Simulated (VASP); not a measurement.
A run of VASP 6.6.1:

The input INCAR:

```
PREC = Accurate
ENCUT = 600
EDIFF = 1E-6
ISMEAR = 0
SIGMA = 0.1
LREAL = False
LASPH = True
NELM = 80
ALGO = Normal
ISIF = 3
LWAVE = False
LCHARG = False
GGA = PE
IBRION = 2
NSW = 90
EDIFFG = -0.04
```

Contents of KPOINTS:

```
regular mesh
0
Gamma
  4 4 4
```

POSCAR

```
Bi4Te
1.0
    5.5755016500      0.0000000000      0.0000000000
    0.0000000000      5.5755016500      0.0000000000
    0.0000000000      0.0000000000      5.5755016500
Bi Te
4 1
Direct
    0.2500000000      0.2500000000      0.2500000000
    0.7500000000      0.7500000000      0.2500000000
    0.2500000000      0.7500000000      0.7500000000
    0.7500000000      0.2500000000      0.7500000000
    0.0000000000      0.0000000000      0.0000000000
```

Potentials or basis: VASP PAW PBE potentials, release 64 (Bi_d, Te).

Launch:

```console
$ cat potpaw_PBE.64/Bi_d/POTCAR potpaw_PBE.64/Te/POTCAR > POTCAR
$ mpirun -np 1 vasp_std > vasp.out
```

Hardware: 1 thread of Intel(R) Xeon(R) Platinum 8488C (Sapphire Rapids), with other jobs on the host.

Problem. Estimate the wall time of this run.

Solution. It took 9.8 min on 1 thread of Intel(R) Xeon(R) Platinum 8488C (Sapphire Rapids) (shared host), peak memory 0.37 GiB. Counts: scf iterations 161, k points 10, ion steps 16.
